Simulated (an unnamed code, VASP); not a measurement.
## Two plane-wave programs on Co2O

```
CELL_PARAMETERS angstrom
4.50002 0.00000 0.00000
0.00000 4.50002 0.00000
0.00000 0.00000 2.89847
ATOMIC_POSITIONS crystal
Co 0.30600 0.30600 0.00000
Co 0.19400 0.80600 0.50000
Co 0.69400 0.69400 0.00000
Co 0.80600 0.19400 0.50000
O 0.00000 0.00000 0.00000
O 0.50000 0.50000 0.50000
```

Alike in both runs: task single point; functional PBE; k mesh 4 × 4 × 6; occupations gaussian, width 0.1 eV; collinear spin.

|  | VASP | unnamed code |
| --- | --- | --- |
| version | VASP 6.6.1 | unnamed code |
| potentials or method | VASP PAW PBE potentials, release 64 (Co, O) | scalar-relativistic, plane waves, PAW |
| plane-wave cutoff (eV) | 520 | 420 |
| valence electrons in the cell | 48 | 80 |

```tsv
	VASP	unnamed code	unnamed code less VASP
gap on the k mesh at the Fermi level (eV)	none	none	-
pressure (GPa)	21.7	21.7	-0.01
traceless stress, the component that is largest in VASP (GPa)	4.94	4.96	+0.018
rms of the force components (eV/Å)	0.748	0.748	+0.0006
net moment per atom (μB)	1.31	1.32	+0.006
size of the moment on the site where the two differ most (μB)	1.88	1.81	-0.072
```

Site moments also hang on the region over which each program counts them. Atom by atom the forces differ by 0.001 eV/Å (rms over components). A gap of «none» marks a metal or a gap that the smearing closes. VASP's potentials hold 48 valence electrons a cell and the unnamed code's 80, so a difference there can come from the potentials and not from the codes.

The k mesh is coarse, so the values compare programs but aren't converged.

How long it took:

|  | VASP | unnamed code |
| --- | --- | --- |
| wall time | not given | 6.4 s |
| run on | 1 core | 1 thread |
| processor | Intel Xeon 6975P-C (Granite Rapids) | Intel Xeon 6975P-C (Granite Rapids) |
| launch command | `mpirun -np 1 vasp_std > vasp.out` | `dft run input.yaml --threads 1 --pin off --max-ram 2560MiB --backend cpu --events-out ev --progress --plain --runs-dir out` |

Each run was timed once on a shared host, so it is rough. A run may also have computed things that aren't shown. The unnamed code was a development build.
